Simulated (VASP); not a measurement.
# GeSb in VASP: single point with PBE+D3(BJ)

Aim: the single point of GeSb with PBE+D3(BJ).

Everything below comes from runs of VASP 6.6.1. Logs are shortened: lines on timing, memory, paths and dates and some standing lists are left out, and cuts for length are marked.

**1. The cell of the first run**

The cell holds a slab with vacuum, 4 atoms: a = 4.046 Å, b = 4.046 Å, c = 19.834 Å, α = 90.00°, β = 90.00°, γ = 120.00°.

**2. Single point, PBE+D3(BJ) (layers slid over each other)**

The input, INCAR:

```
SYSTEM = GeSb
ALGO = Normal
DIPOL = 0.5 0.5 0.369
EDIFF = 1E-6
ENCUT = 410
GGA = PE
GGA_COMPAT = .False.
IDIPOL = 3
ISIF = 2
ISMEAR = 0
IVDW = 12
LASPH = .True.
LCHARG = .False.
LDIPOL = .True.
LREAL = .False.
LWAVE = .False.
NBANDS = 27
NELM = 120
NELMDL = -8
PREC = Accurate
SIGMA = 0.1
```

The input, KPOINTS:

```
k-points
0
Gamma
  9 9 1
  0 0 0
```

The input, POSCAR:

```
GeSb
1.0
    4.0457706693      0.0000000000      0.0000000000
   -2.0228853346      3.5037401775      0.0000000000
    0.0000000000      0.0000000000     19.8341998421
Ge Sb
2 2
Direct
    0.3333333333      0.6666666667      0.2613798927
    0.6666666667      0.3333333333      0.2268808440
    1.1111111111      0.4444444444      0.5361547190
    0.7777777778      0.7777777778      0.4529681609
```

Potentials or basis: VASP PAW PBE potentials, release 64 (Ge_d, Sb).

On the command line:

```bash
cat potpaw_PBE.64/Ge_d/POTCAR potpaw_PBE.64/Sb/POTCAR > POTCAR
mpirun -np 1 vasp_std > vasp.out
```

OUTCAR:

```text
SYSTEM = GeSb
   EDIFF = 1E-6
   ENCUT = 410
   GGA = PE
   ISIF = 2
   ISMEAR = 0
   IVDW = 12
   LASPH = .True.
   LREAL = .False.
   NELM = 120
   NELMDL = -8
   PREC = Accurate
 IVDW          = 12

 ion  position               nearest neighbor table
   1  0.333  0.667  0.261-   2 2.43   2 2.43   2 2.43
   2  0.667  0.333  0.227-   1 2.43   1 2.43   1 2.43
   3  0.111  0.444  0.536-   4 2.86   4 2.86   4 2.86
   4  0.778  0.778  0.453-   3 2.86   3 2.86   3 2.86

  LATTYP: Found a hexagonal cell.
 ALAT       =     4.0457706693
 C/A-ratio  =     4.9024528238

  Lattice vectors:

 A1 = (   4.0457706693,   0.0000000000,   0.0000000000)
 A2 = (  -2.0228853346,   3.5037401775,   0.0000000000)
 A3 = (   0.0000000000,   0.0000000000,  19.8341998421)

Analysis of symmetry for initial positions (statically):
=====================================================================
 Subroutine PRICEL returns:
 Original cell was already a primitive cell.

 Routine SETGRP: Setting up the symmetry group for a
 hexagonal supercell.

 Subroutine GETGRP returns: Found  1 space group operations
 (whereof  1 operations were pure point group operations)
 out of a pool of 24 trial point group operations.

The static configuration has the point symmetry C_1 .

Analysis of symmetry for dynamics (positions and initial velocities):
=====================================================================
 Subroutine PRICEL returns:
 Original cell was already a primitive cell.

 Routine SETGRP: Setting up the symmetry group for a
 hexagonal supercell.

 Subroutine GETGRP returns: Found  1 space group operations
 (whereof  1 operations were pure point group operations)
 out of a pool of 24 trial point group operations.

The dynamic configuration has the point symmetry C_1 .

 Subroutine INISYM returns: Found  1 space group operations
 (whereof  1 operations are pure point group operations),
 and found     1 'primitive' translations

----------------------------------------------------------------------------------------

                                     Primitive cell

  volume of cell :     281.1563

  direct lattice vectors                    reciprocal lattice vectors
     4.045770669  0.000000000  0.000000000     0.247171697  0.142704646  0.000000000
    -2.022885335  3.503740178  0.000000000     0.000000000  0.285409291  0.000000000
     0.000000000  0.000000000 19.834199842     0.000000000  0.000000000  0.050417965

[... 93 lines left out ...]
   ISIF   =      2    stress and relaxation
   ISYM   =      2    0-nonsym 1-usesym 2-fastsym
   POTIM  = 0.5000    time-step for ionic-motion
   TEBEG  =    0.0;   TEEND  =   0.0 temperature during run
   PSTRESS=    0.0 pullay stress
   NELECT =      38.0000    total number of electrons
   NUPDOWN=      -1.0000    fix difference up-down
   EMIN   =  10.00;   EMAX   =-10.00  energy-range for DOS
   EFERMI =   0.00;   METHOD = LEGACY
   ISMEAR =     0;   SIGMA  =   0.10  broadening in eV -4-tet -1-fermi 0-gaus
   EFERMI_NEDOS =   21; number of points for ismear=-14 and -15
   IALGO  =     38    algorithm
   IMIX   =      4    mixing-type and parameters
     AMIX     =   0.40;   BMIX     =  1.00
     AMIX_MAG =   1.60;   BMIX_MAG =  1.00
  volume/ion in A,a.u.               =      70.29       474.33
  Fermi-wavevector in a.u.,A,eV,Ry     =   0.840143  1.587641  9.603549  0.705841
  Thomas-Fermi vector in A             =   1.954477
   LORBIT       =      0    0 simple, 1 ext, 2 COOP (PROOUT), +10 PAW based schemes
   GGA     = PE    functional components
   LHFCALC =     F    Hartree Fock is set to
   AEXX    =    0.0000 exact exchange contribution
   IVDW    =    12    specifies the selected vdW correction
   LEPSILON=     F    determine dielectric tensor
   LRPA    =     F    only Hartree local field effects (RPA)
 non-spin polarized calculation
 Gauss-broadening in eV      SIGMA  =   0.10
  energy-cutoff  :      410.00
  volume of cell :      281.16
 maximum number of plane-waves:      5341
   NGX = 13   NGY = 13   NGZ = 65

 dipolmoment           0.000000      0.000000     -0.002748 electrons x Angstroem

 number of electron      38.0000022 magnetization

 dipolmoment           0.000000      0.000000      0.002002 electrons x Angstroem

 Free energy of the ion-electron system (eV)
  ---------------------------------------------------
  ext. energy  EPLUGINS =         0.00000000
  ---------------------------------------------------
  free energy    TOTEN  =       -16.20706272 eV

  energy without entropy =      -16.20430529  energy(sigma->0) =      -16.20568401

 E-fermi :  -0.6287     XC(G=0):  -4.5889

 val. band max:       -0.6622197785   @ k =   0.3333   0.3333   0.0000
 cond. band min:      -0.6006904095   @ k =   0.3333   0.3333   0.0000
 fundamental gap:      0.0615293691
 Fermi energy:        -0.6287254028

 k-point     1 :       0.0000    0.0000    0.0000
  band No.  band energies     occupation
      1     -25.0937      2.00000
      2     -25.0923      2.00000
      3     -25.0466      2.00000
      4     -25.0464      2.00000
      5     -25.0452      2.00000
      6     -24.9793      2.00000
[... 709 lines left out ...]
     26       4.8772      0.00000
     27       5.1421      0.00000

 [... further k-points ...]

------------------------ aborting loop because EDIFF is reached ----------------------------------------

 vacuum level on the upper side and lower side of the slab       (xc-potential included)        -0.129        -0.054

 Edisp (eV)   -0.99289

 E8    (eV) :    -0.4684

  FORCE on cell =-STRESS in cart. coord.  units (eV):
  Direction    XX          YY          ZZ          XY          YZ          ZX
  --------------------------------------------------------------------------------------
  -------------------------------------------------------------------------------------
  Total      -0.31137    -0.29479    -0.51370    -0.04674     0.08017    -0.03342
  in kB      -1.77433    -1.67988    -2.92736    -0.26634     0.45684    -0.19046
  external pressure =       -2.13 kB  Pullay stress =        0.00 kB

 VOLUME and BASIS-vectors are now :
 -----------------------------------------------------------------------------
  energy-cutoff  :      410.00
  volume of cell :      281.16
      direct lattice vectors                 reciprocal lattice vectors
     4.045770669  0.000000000  0.000000000     0.247171697  0.142704646  0.000000000
    -2.022885335  3.503740178  0.000000000     0.000000000  0.285409291  0.000000000
     0.000000000  0.000000000 19.834199842     0.000000000  0.000000000  0.050417965

 POSITION                                       TOTAL-FORCE (eV/Angst)
 -----------------------------------------------------------------------------------
     -0.00000      2.33583      5.18426         0.002183      0.014276      0.131060
      2.02289      1.16791      4.50000         0.008792     -0.026782      0.031038
     -0.44953      1.55722     10.63420         0.008459      0.009118      0.156893
      1.57336      2.72513      8.98426        -0.019434      0.003388     -0.318991
 -----------------------------------------------------------------------------------
    total drift:                                0.000014      0.000307      0.000781

  FREE ENERGIE OF THE ION-ELECTRON SYSTEM (eV)
  ---------------------------------------------------
  free  energy   TOTEN  =       -17.1999477948 eV

  energy  without entropy=      -17.1971903624  energy(sigma->0) =      -17.19856908

 vacuum level on the upper side and lower side of the slab         3.803         3.832
```

stdout:

```text
POSCAR found type information on POSCAR GeSb
 POSCAR found :  2 types and       4 ions
 scaLAPACK will be used
 LDA part: xc-table for (Slater+PW92), standard interpolation
 POSCAR, INCAR and KPOINTS ok, starting setup
 FFT: planning ... GRIDC
 FFT: planning ... GRID_SOFT
 FFT: planning ... GRID
 WAVECAR not read
 entering main loop
```

It took 6.5 min on 1 thread of Intel Xeon (Emerald Rapids), shared host; peak memory 0.44 GiB.

Results:

| Property | Result |
| --- | --- |
| Free energy | -17.1999 eV |
| Largest force | 0.320 eV/Å |
| Band gap on the k mesh | 0.06 eV |
| Dispersion energy per atom | -0.248 eV |

Forces in eV/Å, atoms in the order of the input:
```
Ge   0.002  0.014  0.131
Ge   0.009 -0.027  0.031
Sb   0.008  0.009  0.157
Sb  -0.019  0.003 -0.319
```

Caveat: the cell differs from its parent crystal (layers slid over each other); spin-orbit coupling is left out, which moves the levels of the heavy elements.
